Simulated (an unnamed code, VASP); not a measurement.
**V2W in VASP and in the unnamed code**

```
CELL_PARAMETERS angstrom
1.60498 0.92664 4.84746
-1.60498 0.92664 4.84746
0.00000 -1.85328 4.84746
ATOMIC_POSITIONS crystal
V 0.75000 0.75000 0.75000
V 0.25000 0.25000 0.25000
W 0.00000 0.00000 0.00000
```

Alike in both runs: task relaxation of cell and atoms; functional PBE; k mesh 6 × 6 × 6; occupations gaussian, width 0.1 eV; no spin polarisation.

|  | VASP | unnamed code |
| --- | --- | --- |
| version | VASP 6.6.1 | unnamed code |
| potentials or method | VASP PAW PBE potentials, release 64 (V_sv, W_sv) | scalar-relativistic, plane waves, PAW |
| plane-wave cutoff (eV) | 600 | 420 |
| valence electrons in the cell | 40 | 40 |

```tsv
	VASP	unnamed code	unnamed code less VASP
gap on the k mesh at the Fermi level, each at its own relaxed structure (eV)	none	none	-
relaxed volume (Å³/atom)	14.91	14.89	-0.014
relaxed length of the cell vector where the two differ most in proportion (Å)	6.099	6.090	-0.0089
```

A gap of «none» marks a metal or a gap that the smearing closes.

The k mesh is coarse, so the values compare programs but aren't converged. Spin-orbit coupling is off throughout.

Time and hardware:

|  | VASP | unnamed code |
| --- | --- | --- |
| wall time | not given | 31 s |
| run on | 1 core | 1 thread |
| processor | virtual AMD Turin | Arm Neoverse V1 |
| launch command | `mpirun -np 1 vasp_std > vasp.out` | `dft run input.yaml --threads 1 --pin off --max-ram 2560MiB --backend cpu --events-out ev --progress --plain --runs-dir out` |

Each run was timed once on a shared host, so it is rough. The unnamed code's time covers its whole relaxation, of 13 steps. The unnamed code was a development build.
